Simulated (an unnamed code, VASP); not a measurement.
**HfN: VASP beside the unnamed code**

Contents of INCAR:

```
  PREC = Accurate
  ENCUT = 520
  EDIFF = 1E-6
  ISMEAR = 0
  SIGMA = 0.15
  LREAL = False
  LASPH = True
  NELM = 100
  ALGO = Normal
  ISIF = 2
  LWAVE = False
  LCHARG = False
  GGA = CA
  NBANDS = 23
```

The input KPOINTS:

```
Automatic mesh
0
Gamma
  14 14 10
```

The input POSCAR:

```
HfN
1.0
    0.0000000000     -2.2339756809     -2.2339756809
    0.0000000000      2.2339756809     -2.2339756809
    4.4679513618      0.0000000000      0.0000000000
Hf N
2 2
Direct
    0.5089789562      0.4910210438      0.5000000000
   -0.0089789562      0.0089789562      0.0000000000
    0.4851010382      0.5148989618      0.0000000000
    0.0148989618     -0.0148989618      0.5000000000
```

Input for the unnamed code:

```yaml
crystal:
  lattice:
    - [0.0, -2.2339756809, -2.2339756809]
    - [0.0, 2.2339756809, -2.2339756809]
    - [4.4679513618, 0.0, 0.0]
  atoms:
    - { symbol: Hf, position: [0.5089789562, 0.4910210438, 0.5] }
    - { symbol: Hf, position: [-0.0089789562, 0.0089789562, 0.0] }
    - { symbol: "N", position: [0.4851010382, 0.5148989618, 0.0] }
    - { symbol: "N", position: [0.0148989618, -0.0148989618, 0.5] }
basis:
  ecutwfc: 520.0
kpoints:
  mp_grid: { grid: [14, 14, 10] }
hamiltonian:
  xc: lda
  pseudopotentials: { kind: paw, paw: { folder: soft_1 } }
scf:
  occupations: { method: gaussian, width: 0.15 }
output:
  forces: true
  stress: true
  eigenvalues: true
```

Change from the starting cell: mode 4 frozen in at -0.042 Å and mode 11 at +0.043 Å (largest displacements).

Alike in both runs: task single point; functional LDA; k mesh 14 × 14 × 10; occupations gaussian, width 0.15 eV; no spin polarisation.

|  | VASP | unnamed code |
| --- | --- | --- |
| version | VASP 6.6.1 | unnamed code |
| potentials or method | VASP PAW LDA potentials, release 64 (Hf_pv, N), cutoff 520 eV | scalar-relativistic, plane waves, PAW |
| valence electrons in the cell | 30 | 62 |

The unnamed code gave:

```
gap on the k mesh at the Fermi level (eV)                     : none
pressure (GPa)                                                : 0.2
traceless stress, the component that is largest in VASP (GPa) : 0.47
rms of the force components (eV/Å)                            : 0.284
```

What did VASP give for the same quantities?

gap on the k mesh at the Fermi level (eV): none; pressure (GPa): -1.0; traceless stress, the component that is largest in VASP (GPa): 0.45; rms of the force components (eV/Å): 0.288.

LDA's correlation is that of Perdew and Zunger in VASP and of Perdew and Wang (1992) in the unnamed code. Atom by atom the forces differ by 0.005 eV/Å (rms over components). A gap of «none» marks a metal or a gap that the smearing closes. VASP's potentials hold 30 valence electrons a cell and the unnamed code's 62, so a difference there can come from the potentials and not from the codes.

Spin-orbit coupling is off throughout.

Cost of the runs:

|  | VASP | unnamed code |
| --- | --- | --- |
| wall time | not given | 38 s |
| run on | 1 core | 2 threads |
| processor | Intel Xeon 8259CL | Arm Neoverse N1 |
| launch command | `mpirun -np 1 vasp_std > vasp.out` | `dft run input.yaml --threads 2 --pin off --max-ram 4096MiB --backend cpu --events-out ev --progress --plain --runs-dir out` |

Each run was timed once on a shared host, so it is rough. A run may also have computed things that aren't shown. The unnamed code was a development build.
